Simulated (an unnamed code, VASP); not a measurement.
Two plane-wave programs on MgCd2Te3

File INCAR:

```
  PREC = Accurate
  ENCUT = 600
  EDIFF = 1E-6
  ISMEAR = 0
  SIGMA = 0.02
  LREAL = False
  LASPH = True
  NELM = 100
  ALGO = Normal
  ISIF = 3
  LWAVE = False
  LCHARG = False
  GGA = PE
  IBRION = 2
  NSW = 100
  EDIFFG = -0.01
```

Contents of KPOINTS:

```
Automatic mesh
0
Gamma
  6 6 4
```

Contents of POSCAR:

```
MgCd2Te3
1.0
    4.6496469687      0.0000000000      0.0000000000
   -2.3248234843      4.0267123935      0.0000000000
    0.0000000000      0.0000000000     11.3625866853
Mg Cd Te
1 2 3
Direct
    0.3333333333      0.6666666667      0.6685647424
    0.0000000000      0.0000000000      0.9975529003
    0.6666666667      0.3333333333      0.3345272135
    0.0000000000      0.0000000000      0.7454368968
    0.3333333333      0.6666666667      0.4206321603
    0.6666666667      0.3333333333      0.0832860868
```

Input for the unnamed code:

```yaml
crystal:
  lattice:
    - [4.6496469687, 0.0, 0.0]
    - [-2.3248234843, 4.0267123935, 0.0]
    - [0.0, 0.0, 11.3625866853]
  atoms:
    - { symbol: Mg, position: [0.3333333333, 0.6666666667, 0.6685647424] }
    - { symbol: Cd, position: [0.0, 0.0, 0.9975529003] }
    - { symbol: Cd, position: [0.6666666667, 0.3333333333, 0.3345272135] }
    - { symbol: Te, position: [0.0, 0.0, 0.7454368968] }
    - { symbol: Te, position: [0.3333333333, 0.6666666667, 0.4206321603] }
    - { symbol: Te, position: [0.6666666667, 0.3333333333, 0.0832860868] }
basis:
  ecutwfc: 420
kpoints:
  mp_grid: { grid: [6, 6, 4] }
hamiltonian:
  xc: pbe
scf:
  occupations: { method: gaussian, width: 0.02 }
output:
  forces: true
  stress: true
  eigenvalues: true
  write_density: true
  write_potential: true
  elf: true
  volumetric_format: npy
relax:
  adjacent_minimum: "off"
  f_tol: 0.01
  max_steps: 80
  cell: { stress_tol: 0.05 }
```

Alike in both runs: task relaxation of cell and atoms; functional PBE; k mesh 6 × 6 × 4; occupations gaussian, width 0.02 eV; no spin polarisation.

|  | VASP | unnamed code |
| --- | --- | --- |
| version | VASP 6.6.1 | unnamed code |
| potentials or method | VASP PAW PBE potentials, release 64 (Mg, Cd, Te) | scalar-relativistic, plane waves, PAW |
| plane-wave cutoff (eV) | 600 | 420 |
| valence electrons in the cell | 44 | 98 |

The unnamed code gave:

* gap on the k mesh at the Fermi level, each at its own relaxed structure (eV): 0.99
* relaxed volume (Å³/atom): 35.65
* relaxed length of the cell vector where the two differ most in proportion (Å): 11.379

Q: Which values does VASP return?

A: gap on the k mesh at the Fermi level, each at its own relaxed structure (eV): 0.98; relaxed volume (Å³/atom): 35.72; relaxed length of the cell vector where the two differ most in proportion (Å): 11.389.

VASP's potentials hold 44 valence electrons a cell and the unnamed code's 98, so a difference there can come from the potentials and not from the codes.

Spin-orbit coupling is off throughout.

How long it took:

- unnamed code: 181 s of wall time on 1 thread of an Intel Xeon at 2.5 GHz (Skylake/Cascade Lake), started by `dft run input.yaml --threads 1 --pin off --max-ram 2560MiB --backend cpu --events-out ev --progress --plain --runs-dir out`.

Each run was timed once on a shared host, so it is rough. The unnamed code's time covers its whole relaxation, of 4 steps. The unnamed code was a development build.
